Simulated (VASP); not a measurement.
# TiGe (F-43m) in VASP: notebook

Runs on TiGe. Level: PBEsol. Tasks: single point, relaxation of cell and atoms.

All numbers are computed with VASP 6.6.1; they aren't measurements. Logs are shortened: lines on timing, memory, paths and dates and some standing lists are left out, and cuts for length are marked.

## Step 1: The cell of the first run

The structure is cubic, space group F-43m (No. 216). The conventional cell has a = 5.145 Å, b = 5.145 Å, c = 5.145 Å, α = 90.00°, β = 90.00°, γ = 90.00°. Ti (site symmetry -43m) has 4 Ge at 2.23 Å within 2.9 Å. Within 2.9 Å of Ge (site symmetry -43m) lie 4 Ti at 2.23 Å.

## Step 2: Single point, PBEsol

Input file INCAR:

```
ALGO = Normal
EDIFF = 1E-6
ENCUT = 500
GGA = PS
GGA_COMPAT = F
ISIF = 2
ISMEAR = 0
LASPH = T
LCHARG = F
LREAL = F
LWAVE = F
NBANDS = 20
NELM = 120
PREC = Accurate
SIGMA = 0.01
```

Input file KPOINTS:

```
k-points
0
Gamma
  10 10 10
```

Input file POSCAR:

```
TiGe
1.0
    0.0000000000      2.5725718282      2.5725718282
    2.5725718282      0.0000000000      2.5725718282
    2.5725718282      2.5725718282      0.0000000000
Ti Ge
1 1
Direct
    0.0000000000      0.0000000000      0.0000000000
    0.2500000000      0.2500000000      0.2500000000
```

Potentials or basis: VASP PAW PBE potentials, release 64 (Ti_sv, Ge_d).

Started as:

```bash
cat potpaw_PBE.64/Ti_sv/POTCAR potpaw_PBE.64/Ge_d/POTCAR > POTCAR
mpirun -np 1 vasp_std > vasp.out
```

OUTCAR:

```text
EDIFF = 1E-6
   ENCUT = 500
   GGA = PS
   ISIF = 2
   ISMEAR = 0
   LASPH = T
   LREAL = F
   NELM = 120
   PREC = Accurate

 ion  position               nearest neighbor table
   1  0.000  0.000  0.000-   2 2.23   2 2.23   2 2.23   2 2.23
   2  0.250  0.250  0.250-   1 2.23   1 2.23   1 2.23   1 2.23

  LATTYP: Found a face centered cubic cell.
 ALAT       =     5.1451436564

  Lattice vectors:

 A1 = (   0.0000000000,   2.5725718282,   2.5725718282)
 A2 = (   2.5725718282,   0.0000000000,   2.5725718282)
 A3 = (   2.5725718282,   2.5725718282,   0.0000000000)

Analysis of symmetry for initial positions (statically):
=====================================================================
 Subroutine PRICEL returns:
 Original cell was already a primitive cell.

 Routine SETGRP: Setting up the symmetry group for a
 face centered cubic supercell.

 Subroutine GETGRP returns: Found 24 space group operations
 (whereof 24 operations were pure point group operations)
 out of a pool of 48 trial point group operations.

The static configuration has the point symmetry T_d .

Analysis of symmetry for dynamics (positions and initial velocities):
=====================================================================
 Subroutine PRICEL returns:
 Original cell was already a primitive cell.

 Routine SETGRP: Setting up the symmetry group for a
 face centered cubic supercell.

 Subroutine GETGRP returns: Found 24 space group operations
 (whereof 24 operations were pure point group operations)
 out of a pool of 48 trial point group operations.

The dynamic configuration has the point symmetry T_d .

 Subroutine INISYM returns: Found 24 space group operations
 (whereof 24 operations are pure point group operations),
 and found     1 'primitive' translations

----------------------------------------------------------------------------------------

                                     Primitive cell

  volume of cell :      34.0512

  direct lattice vectors                    reciprocal lattice vectors
     0.000000000  2.572571828  2.572571828    -0.194358033  0.194358033  0.194358033
     2.572571828  0.000000000  2.572571828     0.194358033 -0.194358033  0.194358033
     2.572571828  2.572571828  0.000000000     0.194358033  0.194358033 -0.194358033

  length of vectors
     3.638165970  3.638165970  3.638165970     0.336637988  0.336637988  0.336637988

  position of ions in fractional coordinates (direct lattice)
     0.000000000  0.000000000  0.000000000
     0.250000000  0.250000000  0.250000000

  ion indices of the primitive-cell ions
   primitive index   ion index
                 1           1
                 2           2

----------------------------------------------------------------------------------------

 KPOINTS: k-points

Automatic generation of k-mesh.
 Grid dimensions read from file:
 generate k-points for:   10   10   10

 Generating k-lattice:

  Cartesian coordinates                     Fractional coordinates (reciprocal lattice)
    -0.019435803  0.019435803  0.019435803     0.100000000  0.000000000  0.000000000
     0.019435803 -0.019435803  0.019435803     0.000000000  0.100000000  0.000000000
     0.019435803  0.019435803 -0.019435803     0.000000000  0.000000000  0.100000000

  Length of vectors
     0.033663799  0.033663799  0.033663799

  Shift w.r.t. Gamma in fractional coordinates (k-lattice)
     0.000000000  0.000000000  0.000000000

 Subroutine IBZKPT returns following result:
 ===========================================

 Found     47 irreducible k-points:

 Following reciprocal coordinates:
            Coordinates               Weight
  0.000000  0.000000  0.000000      1.000000
  0.100000  0.000000  0.000000      8.000000
  0.200000  0.000000  0.000000      8.000000
  0.300000  0.000000  0.000000      8.000000
  0.400000  0.000000  0.000000      8.000000
  0.500000  0.000000  0.000000      4.000000
[... 16 lines left out ...]
  0.300000  0.300000  0.000000      6.000000
  0.400000  0.300000  0.000000     24.000000
 [... further k-points ...]
   k-points           NKPTS =     47   k-points in BZ     NKDIM =     47   number of bands    NBANDS=     20
   number of dos      NEDOS =    301   number of ions     NIONS =      2
   total plane-waves  NPLWV =  21952
   dimension x,y,z NGX =    28 NGY =   28 NGZ =   28
   dimension x,y,z NGXF=    56 NGYF=   56 NGZF=   56
   ions per type =               1   1
   NGX,Y,Z   is equivalent  to a cutoff of  12.79, 12.79, 12.79 a.u.
   NGXF,Y,Z  is equivalent  to a cutoff of  25.59, 25.59, 25.59 a.u.
 SYSTEM =  unknown system
   PREC   = accura    normal or accurate (medium, high low for compatibility)
   ISTART =      0    job   : 0-new  1-cont  2-samecut
   ICHARG =      2    charge: 1-file 2-atom 10-const
   ISPIN  =      1    spin polarized calculation?
   LNONCOLLINEAR =      F non collinear calculations
   LSORBIT =      F    spin-orbit coupling
   LASPH  =      T    aspherical Exc in radial PAW
   ENCUT  =  500.0 eV  36.75 Ry    6.06 a.u.   6.63  6.63  6.63*2*pi/ulx,y,z
   NELM   =    120;   NELMIN=  2; NELMDL= -5     # of ELM steps
   EDIFF  = 0.1E-05   stopping-criterion for ELM
   LREAL  =      F    real-space projection
   EDIFFG = 0.1E-04   stopping-criterion for IOM
   NSW    =      0    number of steps for IOM
   IBRION =     -1    ionic relax: 0-MD 1-quasi-New 2-CG
   NFREE  =      0    steps in history (QN), initial steepest desc. (CG)
   ISIF   =      2    stress and relaxation
   ISYM   =      2    0-nonsym 1-usesym 2-fastsym
   POTIM  = 0.5000    time-step for ionic-motion
   TEBEG  =    0.0;   TEEND  =   0.0 temperature during run
   PSTRESS=    0.0 pullay stress
   NELECT =      26.0000    total number of electrons
   NUPDOWN=      -1.0000    fix difference up-down
   EMIN   =  10.00;   EMAX   =-10.00  energy-range for DOS
   EFERMI =   0.00;   METHOD = LEGACY
   ISMEAR =     0;   SIGMA  =   0.01  broadening in eV -4-tet -1-fermi 0-gaus
   EFERMI_NEDOS =   21; number of points for ismear=-14 and -15
   IALGO  =     38    algorithm
   IMIX   =      4    mixing-type and parameters
     AMIX     =   0.40;   BMIX     =  1.00
     AMIX_MAG =   1.60;   BMIX_MAG =  1.00
  volume/ion in A,a.u.               =      17.03       114.89
  Fermi-wavevector in a.u.,A,eV,Ry     =   1.496311  2.827617 30.462704  2.238946
  Thomas-Fermi vector in A             =   2.608343
   LORBIT       =      0    0 simple, 1 ext, 2 COOP (PROOUT), +10 PAW based schemes
   GGA     = PS    functional components
   LHFCALC =     F    Hartree Fock is set to
   AEXX    =    0.0000 exact exchange contribution
   IVDW    =     0    specifies the selected vdW correction
   LEPSILON=     F    determine dielectric tensor
   LRPA    =     F    only Hartree local field effects (RPA)
 non-spin polarized calculation
 Gauss-broadening in eV      SIGMA  =   0.01
  energy-cutoff  :      500.00
  volume of cell :       34.05
 maximum number of plane-waves:       889
   NGX = 13   NGY = 13   NGZ = 13

 number of electron      25.9999983 magnetization

 Free energy of the ion-electron system (eV)
  ---------------------------------------------------
  ext. energy  EPLUGINS =         0.00000000
  ---------------------------------------------------
  free energy    TOTEN  =       -10.93251879 eV

  energy without entropy =      -10.93244893  energy(sigma->0) =      -10.93248386

 E-fermi :   7.0215     XC(G=0): -11.5368

 val. band max:        7.0133318786   @ k =   0.5000   0.4000   0.0000
 cond. band min:       7.0702991497   @ k =   0.3000   0.3000   0.0000
 fundamental gap:      0.0569672711
 Fermi energy:         7.0214660771

 k-point     1 :       0.0000    0.0000    0.0000
  band No.  band energies     occupation
      1     -49.1166      2.00000
      2     -25.5904      2.00000
      3     -25.5904      2.00000
      4     -25.5904      2.00000
      5     -16.4384      2.00000
      6     -16.4384      2.00000
[... 12 lines left out ...]
     19      15.8228      0.00000
     20      17.8528      0.00000

 k-point     2 :       0.1000    0.0000    0.0000
  band No.  band energies     occupation
      1     -49.1158      2.00000
      2     -25.5981      2.00000
      3     -25.5911      2.00000
      4     -25.5911      2.00000
      5     -16.4402      2.00000
      6     -16.4402      2.00000
[... 12 lines left out ...]
     19      15.6013      0.00000
     20      17.8109      0.00000

 k-point     3 :       0.2000    0.0000    0.0000
  band No.  band energies     occupation
      1     -49.1135      2.00000
      2     -25.6183      2.00000
      3     -25.5929      2.00000
      4     -25.5929      2.00000
      5     -16.4432      2.00000
      6     -16.4432      2.00000
[... 12 lines left out ...]
     19      15.3807      0.00000
     20      17.6123      0.00000

 k-point     4 :       0.3000    0.0000    0.0000
  band No.  band energies     occupation
      1     -49.1107      2.00000
      2     -25.6429      2.00000
      3     -25.5951      2.00000
      4     -25.5951      2.00000
      5     -16.4557      2.00000
      6     -16.4443      2.00000
[... 12 lines left out ...]
     19      15.1974      0.00000
     20      18.3817      0.00000

 k-point     5 :       0.4000    0.0000    0.0000
  band No.  band energies     occupation
      1     -49.1085      2.00000
      2     -25.6627      2.00000
      3     -25.5969      2.00000
      4     -25.5969      2.00000
      5     -16.4701      2.00000
      6     -16.4430      2.00000
[... 12 lines left out ...]
     19      14.8029      0.00000
     20      18.5694      0.00000
[... 353 lines left out ...]
      6     -16.4525      2.00000
[... 12 lines left out ...]
     19      15.6147      0.00000
     20      18.5808      0.00000

 k-point    22 :      -0.2000    0.2000    0.0000
  band No.  band energies     occupation
      1     -49.1098      2.00000
      2     -25.6390      2.00000
      3     -25.6094      2.00000
      4     -25.5947      2.00000
      5     -16.4545      2.00000
      6     -16.4523      2.00000
[... 12 lines left out ...]
     19      16.1166      0.00000
     20      17.4602      0.00000

 k-point    23 :       0.3000    0.3000    0.0000
  band No.  band energies     occupation
      1     -49.1088      2.00000
      2     -25.6451      2.00000
      3     -25.6039      2.00000
      4     -25.6039      2.00000
      5     -16.4710      2.00000
      6     -16.4366      2.00000
[... 12 lines left out ...]
     19      15.2747      0.00000
     20      16.4593      0.00000

 k-point    24 :       0.4000    0.3000    0.0000
  band No.  band energies     occupation
      1     -49.1070      2.00000
      2     -25.6559      2.00000
      3     -25.6091      2.00000
      4     -25.6062      2.00000
      5     -16.4747      2.00000
      6     -16.4471      2.00000
[... 12 lines left out ...]
     19      15.6878      0.00000
     20      16.6779      0.00000

 [... further k-points ...]
[... 5 lines left out ...]
  --------------------------------------------------------------------------------------
  -------------------------------------------------------------------------------------
  Total        8.9791775      8.9791775      8.9791775     -0.0000000      0.0000000     -0.0000000
  in kB      422.4882309    422.4882309    422.4882309     -0.0000000      0.0000000     -0.0000000
  external PRESSURE =     422.4882309 kB  Pullay stress =       0.0000000 kB

 VOLUME and BASIS-vectors are now :
 -----------------------------------------------------------------------------
  energy-cutoff  :      500.00
  volume of cell :       34.05
      direct lattice vectors                 reciprocal lattice vectors
     0.000000000  2.572571828  2.572571828    -0.194358033  0.194358033  0.194358033
     2.572571828  0.000000000  2.572571828     0.194358033 -0.194358033  0.194358033
     2.572571828  2.572571828  0.000000000     0.194358033  0.194358033 -0.194358033

 POSITION                                       TOTAL-FORCE (eV/Angst)
 -----------------------------------------------------------------------------------
      0.00000      0.00000      0.00000        -0.000000      0.000000      0.000000
      1.28629      1.28629      1.28629         0.000000     -0.000000     -0.000000
 -----------------------------------------------------------------------------------
    total drift:                                0.000002      0.000002      0.000002

  FREE ENERGIE OF THE ION-ELECTRON SYSTEM (eV)
  ---------------------------------------------------
  free  energy   TOTEN  =       -10.9325187948 eV

  energy  without entropy=      -10.9324489258  energy(sigma->0) =      -10.93248386
```

It took 42 s on 1 thread of Intel Xeon 8481C, shared host; peak memory 0.17 GiB.

What came out:

```yaml
Free_energy: -10.9325 eV
Pressure: 42.2 GPa
Band_gap_on_the_k_mesh: zero (bands 13 and 14 overlap by 0.37 eV)
```

Levels at points of the mesh, in eV from the Fermi level:
```tsv
k point	band 10	band 11	band 12	band 13	band 14	band 15	band 16	band 17
(0.00, 0.00, 0.00)	-10.26	-1.58	-1.58	-1.58	1.31	1.31	7.04	8.80
(0.50, 0.00, 0.00)	-8.12	-3.63	-1.21	-1.21	1.70	1.70	2.26	5.99
(0.50, 0.50, 0.00)	-7.33	-3.96	-0.37	0.21	0.21	1.93	2.73	2.73
```

Caveat: the cell stands under pressure; the PAW data sets were made with another functional, which shifts forces and pressure a little.

(Part 1 of 2 ends here.)

The gap in the log of VASP goes by the Fermi energy; the results here count the filled bands.